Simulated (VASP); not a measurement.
# Ga3P (P-4m2) in VASP: relaxation of shape and atoms at fixed volume with PBE

Aim: the relaxation of shape and atoms at fixed volume of Ga3P with PBE.

Program: VASP 6.6.1. These are calculated values, not measurements. Logs are shortened: lines on timing, memory, paths and dates and some standing lists are left out, and cuts for length are marked.

### 1 The cell of the first run

Symmetry: P-4m2, No. 115, tetragonal system. The conventional cell has a = 3.592 Å, b = 3.592 Å, c = 6.363 Å, α = 90.00°, β = 90.00°, γ = 90.00°. Ga (site symmetry 2mm) has 2 P at 2.29 Å and 2 Ga at 2.52 Å within 3.0 Å. Within 3.3 Å of Ga (site symmetry -4m2) lie 4 Ga at 2.52 Å. P (site symmetry -4m2) has 4 Ga at 2.29 Å within 3.0 Å.

### 2 Relaxation of shape and atoms at fixed volume, PBE (20.52 Å³/atom)

Input file INCAR:

```
SYSTEM = Ga3P
ALGO = Normal
EDIFF = 1E-7
EDIFFG = -0.01
ENCUT = 500
GGA = PE
GGA_COMPAT = .FALSE.
IBRION = 2
ISIF = 4
ISMEAR = 0
LASPH = .TRUE.
LCHARG = .FALSE.
LREAL = .FALSE.
LWAVE = .FALSE.
NELM = 120
NELMIN = 4
NSW = 50
PREC = Accurate
SIGMA = 0.1
```

Input file KPOINTS:

```
k-points
0
G
  10 10 6
  0 0 0
```

Input file POSCAR:

```
Ga3P
1.0
    3.5916657129      0.0000000000      0.0000000000
    0.0000000000      3.5916657129      0.0000000000
    0.0000000000      0.0000000000      6.3625540412
Ga P
3 1
Direct
    0.5000000000      0.0000000000      0.7767365861
    0.0000000000      0.5000000000      0.2232634139
    0.5000000000      0.5000000000      0.5000000000
    0.0000000000      0.0000000000      0.0000000000
```

Potentials or basis: VASP PAW PBE potentials, release 64 (Ga_d, P).

Command:

```bash
> cat potpaw_PBE.64/Ga_d/POTCAR potpaw_PBE.64/P/POTCAR > POTCAR
> mpirun -np 1 vasp_std > vasp.out
```

OUTCAR:

```text
SYSTEM = Ga3P
   EDIFF = 1E-7
   EDIFFG = -0.01
   ENCUT = 500
   GGA = PE
   IBRION = 2
   ISIF = 4
   ISMEAR = 0
   LASPH = .TRUE.
   LREAL = .FALSE.
   NELM = 120
   NELMIN = 4
   NSW = 50
   PREC = Accurate

 ion  position               nearest neighbor table
   1  0.500  0.000  0.777-   4 2.29   4 2.29   3 2.52   3 2.52
   2  0.000  0.500  0.223-   4 2.29   4 2.29   3 2.52   3 2.52
   3  0.500  0.500  0.500-   1 2.52   2 2.52   1 2.52   2 2.52
   4  0.000  0.000  0.000-   1 2.29   2 2.29   2 2.29   1 2.29

  LATTYP: Found a simple tetragonal cell.
 ALAT       =     3.5916657129
 C/A-ratio  =     1.7714772336

  Lattice vectors:

 A1 = (   3.5916657129,   0.0000000000,   0.0000000000)
 A2 = (   0.0000000000,   3.5916657129,   0.0000000000)
 A3 = (   0.0000000000,   0.0000000000,   6.3625540412)

Analysis of symmetry for initial positions (statically):
=====================================================================
 Subroutine PRICEL returns:
 Original cell was already a primitive cell.

 Routine SETGRP: Setting up the symmetry group for a
 simple tetragonal supercell.

 Subroutine GETGRP returns: Found  8 space group operations
 (whereof  8 operations were pure point group operations)
 out of a pool of 16 trial point group operations.

The static configuration has the point symmetry D_2d.

Analysis of symmetry for dynamics (positions and initial velocities):
=====================================================================
 Subroutine PRICEL returns:
 Original cell was already a primitive cell.

 Routine SETGRP: Setting up the symmetry group for a
 simple tetragonal supercell.

 Subroutine GETGRP returns: Found  8 space group operations
 (whereof  8 operations were pure point group operations)
 out of a pool of 16 trial point group operations.

The dynamic configuration has the point symmetry D_2d.

 Subroutine INISYM returns: Found  8 space group operations
 (whereof  8 operations are pure point group operations),
 and found     1 'primitive' translations

----------------------------------------------------------------------------------------

                                     Primitive cell

  volume of cell :      82.0773

  direct lattice vectors                    reciprocal lattice vectors
     3.591665713  0.000000000  0.000000000     0.278422348  0.000000000  0.000000000
     0.000000000  3.591665713  0.000000000     0.000000000  0.278422348  0.000000000
[... 98 lines left out ...]
   TEBEG  =    0.0;   TEEND  =   0.0 temperature during run
   PSTRESS=    0.0 pullay stress
   NELECT =      44.0000    total number of electrons
   NUPDOWN=      -1.0000    fix difference up-down
   EMIN   =  10.00;   EMAX   =-10.00  energy-range for DOS
   EFERMI =   0.00;   METHOD = LEGACY
   ISMEAR =     0;   SIGMA  =   0.10  broadening in eV -4-tet -1-fermi 0-gaus
   EFERMI_NEDOS =   21; number of points for ismear=-14 and -15
   IALGO  =     38    algorithm
   IMIX   =      4    mixing-type and parameters
     AMIX     =   0.40;   BMIX     =  1.00
     AMIX_MAG =   1.60;   BMIX_MAG =  1.00
  volume/ion in A,a.u.               =      20.52       138.47
  Fermi-wavevector in a.u.,A,eV,Ry     =   1.329897  2.513141 24.063612  1.768626
  Thomas-Fermi vector in A             =   2.459025
   LORBIT       =      0    0 simple, 1 ext, 2 COOP (PROOUT), +10 PAW based schemes
   GGA     = PE    functional components
   LHFCALC =     F    Hartree Fock is set to
   AEXX    =    0.0000 exact exchange contribution
   IVDW    =     0    specifies the selected vdW correction
   LEPSILON=     F    determine dielectric tensor
   LRPA    =     F    only Hartree local field effects (RPA)
 conjugate gradient relaxation of ions
 non-spin polarized calculation
 Gauss-broadening in eV      SIGMA  =   0.10
  energy-cutoff  :      500.00
  volume of cell :       82.08
 maximum number of plane-waves:      2127
 NGX is ok and might be reduce to    28

--------------------------------------- Ionic step        1  -------------------------------------------

 number of electron      44.0000014 magnetization

 Free energy of the ion-electron system (eV)
  ---------------------------------------------------
  ext. energy  EPLUGINS =         0.00000000
  ---------------------------------------------------
  free energy    TOTEN  =       -14.40136569 eV

  energy without entropy =      -14.39890862  energy(sigma->0) =      -14.40013716

------------------------ aborting loop because EDIFF is reached ----------------------------------------

  FORCE on cell =-STRESS in cart. coord.  units (eV):
  Direction    XX          YY          ZZ          XY          YZ          ZX
  --------------------------------------------------------------------------------------
  -------------------------------------------------------------------------------------
  Total        2.8573562      2.8573562      3.2766707      0.0000000     -0.0000000      0.0000000
  in kB       55.7765521     55.7765521     63.9617123      0.0000000     -0.0000000      0.0000000
  external PRESSURE =      58.5049388 kB  Pullay stress =       0.0000000 kB
[... 177 lines left out ...]
--------------------------------------- Ionic step        6  -------------------------------------------

 number of electron      44.0000018 magnetization

 Free energy of the ion-electron system (eV)
  ---------------------------------------------------
  ext. energy  EPLUGINS =         0.00000000
  ---------------------------------------------------
  free energy    TOTEN  =       -14.40328684 eV

  energy without entropy =      -14.40122460  energy(sigma->0) =      -14.40225572

 E-fermi :   4.3917     XC(G=0): -10.0597

 val. band max:        4.3626969648   @ k =   0.3000   0.3000   0.5000
 cond. band min:       4.4089947848   @ k =   0.1000   0.0000   0.0000
 fundamental gap:      0.0462978200
 Fermi energy:         4.3916670627

 k-point     1 :       0.0000    0.0000    0.0000
  band No.  band energies     occupation
      1     -10.4312      2.00000
      2     -10.4310      2.00000
      3     -10.4310      2.00000
      4     -10.3915      2.00000
      5     -10.2574      2.00000
      6     -10.2238      2.00000
[... 685 lines left out ...]
     25       8.0960      0.00000
     26       9.8906      0.00000

 [... further k-points ...]

------------------------ aborting loop because EDIFF is reached ----------------------------------------

  FORCE on cell =-STRESS in cart. coord.  units (eV):
  Direction    XX          YY          ZZ          XY          YZ          ZX
  --------------------------------------------------------------------------------------
  -------------------------------------------------------------------------------------
  Total        2.8762971      2.8762971      2.8771942      0.0000000     -0.0000000      0.0000000
  in kB       56.1462838     56.1462838     56.1637969      0.0000000     -0.0000000      0.0000000
  external PRESSURE =      56.1521215 kB  Pullay stress =       0.0000000 kB
[... 19 lines left out ...]
  FREE ENERGIE OF THE ION-ELECTRON SYSTEM (eV)
  ---------------------------------------------------
  free  energy   TOTEN  =       -14.4032868401 eV

  energy  without entropy=      -14.4012245965  energy(sigma->0) =      -14.40225572

 reached required accuracy - stopping structural energy minimisation
```

CONTCAR:

```text
Ga3P
   1.00000000000000
     3.5783895533136327    0.0000000000000000    0.0000000000000000
    -0.0000000000000000    3.5783895533136327    0.0000000000000000
    -0.0000000000000000   -0.0000000000000000    6.4098529603857752
  Ga              P
     3     1
Direct
     0.5000000000000000    0.0000000000000000    0.7759750952596045
     1.0000000000000000    0.5000000000000000    0.2240249047403955
     0.5000000000000000    0.5000000000000000    0.5000000000000000
     0.0000000000000000    0.0000000000000000    0.0000000000000000

  0.00000000E+00  0.00000000E+00  0.00000000E+00
  0.00000000E+00  0.00000000E+00  0.00000000E+00
  0.00000000E+00  0.00000000E+00  0.00000000E+00
  0.00000000E+00  0.00000000E+00  0.00000000E+00
```

Wall time 7.2 min (1 thread of Oxide Virtual Turin-like, shared host); peak memory 0.25 GiB.

What came out:

```
Free energy               : -14.4033 eV
Energy gained by relaxing : 0.5 meV/atom
Ionic steps               : 6
Pressure after relaxing   : 5.6 GPa
Band gap on the k mesh    : zero (bands 22 and 23 overlap by 4.58 eV)
```

The path:
| step | energy change (eV) | largest force (eV/Å) | pressure (GPa) | volume (Å³) |
| --- | --- | --- | --- | --- |
| 1 | 0.0000 | 0.0897 | 5.85 | 82.08 |
| 2 | -0.0015 | 0.0162 | 5.72 | 82.08 |
| 3 | -0.0016 | 0.0648 | 5.57 | 82.08 |
| 4 | -0.0018 | 0.0331 | 5.63 | 82.08 |
| 5 | -0.0019 | 0.0134 | 5.62 | 82.08 |
| 6 | -0.0019 | 0.0001 | 5.62 | 82.08 |

Final structure:
```
Ga P
1.0
     3.57839    0.00000    0.00000
     0.00000    3.57839    0.00000
     0.00000    0.00000    6.40985
Ga P
3 1
Direct
  0.50000 0.00000 0.77598
  0.00000 0.50000 0.22403
  0.50000 0.50000 0.50000
  0.00000 0.00000 0.00000
```

Levels at points of the mesh, in eV from the Fermi level:
| k point | band 18 | band 19 | band 20 | band 21 | band 22 | band 23 | band 24 | band 25 | band 26 |
| --- | --- | --- | --- | --- | --- | --- | --- | --- | --- |
| (0.00, 0.00, 0.00) | -7.30 | -1.31 | -1.31 | 0.16 | 2.19 | 3.23 | 3.34 | 3.34 | 4.16 |
| (0.50, 0.00, 0.00) | -5.11 | -4.60 | -3.10 | -3.04 | -0.47 | 3.32 | 4.19 | 4.84 | 5.90 |
| (0.50, 0.50, 0.00) | -5.99 | -4.84 | -3.19 | -1.86 | -1.86 | -0.79 | 1.47 | 1.88 | 1.88 |
| (0.00, 0.00, 0.50) | -3.81 | -3.63 | -1.17 | -1.17 | 2.14 | 2.14 | 3.21 | 3.36 | 5.79 |
| (0.50, 0.00, 0.50) | -5.94 | -5.84 | -1.21 | -0.48 | -0.46 | 1.43 | 1.73 | 3.46 | 4.68 |
| (0.50, 0.50, 0.50) | -5.92 | -4.65 | -3.40 | -2.37 | -2.37 | -1.88 | 4.34 | 4.34 | 4.36 |

The gap in the log of VASP goes by the Fermi energy; the results here count the filled bands.